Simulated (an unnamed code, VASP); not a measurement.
# Cd in VASP and in the unnamed code

The input INCAR:

```
SYSTEM = Cd
PREC = Accurate
ENCUT = 520
EDIFF = 1E-7
ISMEAR = 0
SIGMA = 0.02
LREAL = .FALSE.
LASPH = .TRUE.
NELM = 80
ALGO = Normal
ISIF = 2
LWAVE = .FALSE.
LCHARG = .FALSE.
GGA = PE
NBANDS = 12
```

The input KPOINTS:

```
regular mesh
0
G
  8 8 4
  0 0 0
```

The input POSCAR:

```
Cd
1.0
    3.7446235939      0.0000000000      0.0000000000
    1.8705237432      3.2578380225      0.0000000000
    0.0097083427      2.0787037575      9.5378658121
Cd
1
Direct
    0.5000000000      0.0000000000      0.0000000000
```

Input for the unnamed code:

```yaml
crystal:
  lattice:
    - [3.7446235939, 0.0, 0.0]
    - [1.8705237432, 3.2578380225, 0.0]
    - [0.0097083427, 2.0787037575, 9.5378658121]
  atoms:
    - { symbol: Cd, position: [0.5, 0.0, 0.0] }
basis:
  ecutwfc: 420
kpoints:
  mp_grid: { grid: [8, 8, 4] }
hamiltonian:
  xc: pbe
scf:
  occupations: { method: gaussian, width: 0.02 }
output:
  forces: true
  stress: true
  eigenvalues: true
  populations: true
```

Alike in both runs: task single point; functional PBE; k mesh 8 × 8 × 4; occupations gaussian, width 0.02 eV; no spin polarisation.

```csv
,VASP,unnamed code
version,VASP 6.6.1,unnamed code
potentials or method,"VASP PAW PBE potentials, release 64 (Cd)","scalar-relativistic, plane waves, PAW"
plane-wave cutoff (eV),520,420
valence electrons in the cell,12,20
```

|  | VASP | unnamed code | unnamed code less VASP |
| --- | --- | --- | --- |
| gap on the k mesh at the Fermi level (eV) | 0.97 | 0.97 | -0.001 |
| least direct gap on the mesh (eV) | 1.44 | 1.44 | -0.003 |
| pressure (GPa) | -0.3 | -0.3 | 0.00 |
| traceless stress, the component that is largest in VASP (GPa) | 0.34 | 0.35 | +0.006 |

VASP's potentials hold 12 valence electrons a cell and the unnamed code's 20, so a difference there can come from the potentials and not from the codes.

Run times:

|  | VASP | unnamed code |
| --- | --- | --- |
| wall time | not given | 22 s |
| run on | 1 core | 1 thread |
| processor | Intel Xeon Platinum 8259CL (Skylake/Cascade Lake) | not recorded |
| launch command | `mpirun -np 1 vasp_std > vasp.out` | `dft run input.yaml --threads 1 --pin off --max-ram 1331MiB --backend cpu --events-out ev --progress --plain --runs-dir out` |

Each time is that of a single run on a host shared with other jobs, which can slow it. A run may also have computed things that aren't shown. The unnamed code was a development build.
